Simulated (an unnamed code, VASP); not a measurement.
## BP in VASP and in the unnamed code

Contents of INCAR:

```
SYSTEM = BP
PREC = Accurate
ENCUT = 500
EDIFF = 1E-7
ISMEAR = 0
SIGMA = 0.1
LREAL = .FALSE.
LASPH = .TRUE.
NELM = 120
ALGO = Normal
ISIF = 3
LWAVE = .FALSE.
LCHARG = .FALSE.
GGA = PE
IBRION = 2
NSW = 100
EDIFFG = -0.01
GGA_COMPAT = .FALSE.
NELMIN = 4
```

File KPOINTS:

```
regular mesh
0
G
  18 18 10
  0 0 0
```

POSCAR

```
BP
1.0
    3.0364372071      0.0000000000      0.0000000000
   -1.5182186035      2.6296317583      0.0000000000
    0.0000000000      0.0000000000      5.1830941959
B P
2 2
Direct
    0.0000000000      0.0000000000      0.0000000000
    0.0000000000      0.0000000000      0.5000000000
    0.3333333333      0.6666666667      0.2500000000
    0.6666666667      0.3333333333      0.7500000000
```

Input for the unnamed code:

```yaml
crystal:
  lattice:
    - [3.0364372071, 0.0, 0.0]
    - [-1.5182186035, 2.6296317583, 0.0]
    - [0.0, 0.0, 5.1830941959]
  atoms:
    - { symbol: B, position: [0.0, 0.0, 0.0] }
    - { symbol: B, position: [0.0, 0.0, 0.5] }
    - { symbol: P, position: [0.3333333333, 0.6666666667, 0.25] }
    - { symbol: P, position: [0.6666666667, 0.3333333333, 0.75] }
basis:
  ecutwfc: 420
kpoints:
  mp_grid: { grid: [18, 18, 10] }
hamiltonian:
  xc: pbe
scf:
  occupations: { method: gaussian, width: 0.1 }
output:
  forces: true
  stress: true
  eigenvalues: true
relax:
  adjacent_minimum: "off"
  f_tol: 0.01
  max_steps: 80
  cell: { stress_tol: 0.05 }
```

Change from the starting cell: ordered vacancies on the anion sites of aluminium diboride (P6_3/mmc, No. 194).

Alike in both runs: task relaxation of cell and atoms; functional PBE; k mesh 18 × 18 × 10; occupations gaussian, width 0.1 eV; no spin polarisation.

|  | VASP | unnamed code |
| --- | --- | --- |
| version | VASP 6.6.1 | unnamed code |
| potentials or method | VASP PAW PBE potentials, release 64 (B, P) | scalar-relativistic, plane waves, PAW |
| plane-wave cutoff (eV) | 500 | 420 |
| valence electrons in the cell | 16 | 16 |

VASP gave:

| Item | Value |
| --- | --- |
| gap on the k mesh at the Fermi level, each at its own relaxed structure (eV) | none |
| relaxed volume (Å³/atom) | 10.33 |
| relaxed length of the cell vector where the two differ most in proportion (Å) | 3.065 |

**Question.** Estimate the unnamed code's values.

**Answer.** gap on the k mesh at the Fermi level, each at its own relaxed structure (eV): none; relaxed volume (Å³/atom): 10.34; relaxed length of the cell vector where the two differ most in proportion (Å): 3.067.

A gap of «none» marks a metal or a gap that the smearing closes.

How long it took:

|  | VASP | unnamed code |
| --- | --- | --- |
| wall time | not given | 50 s |
| run on | 1 core | 1 thread |
| processor | Intel Xeon 8259CL | Intel Xeon Platinum 8259CL (Skylake/Cascade Lake) |
| launch command | `mpirun -np 1 vasp_std > vasp.out` | `dft run input.yaml --threads 1 --pin off --max-ram 2048MiB --backend cpu --events-out ev --progress --plain --runs-dir out` |

Each run was timed once on a host shared with other jobs, which can slow it. The unnamed code's time covers its whole relaxation, of 6 steps. The unnamed code was a development build. These times show the scale of the cost.
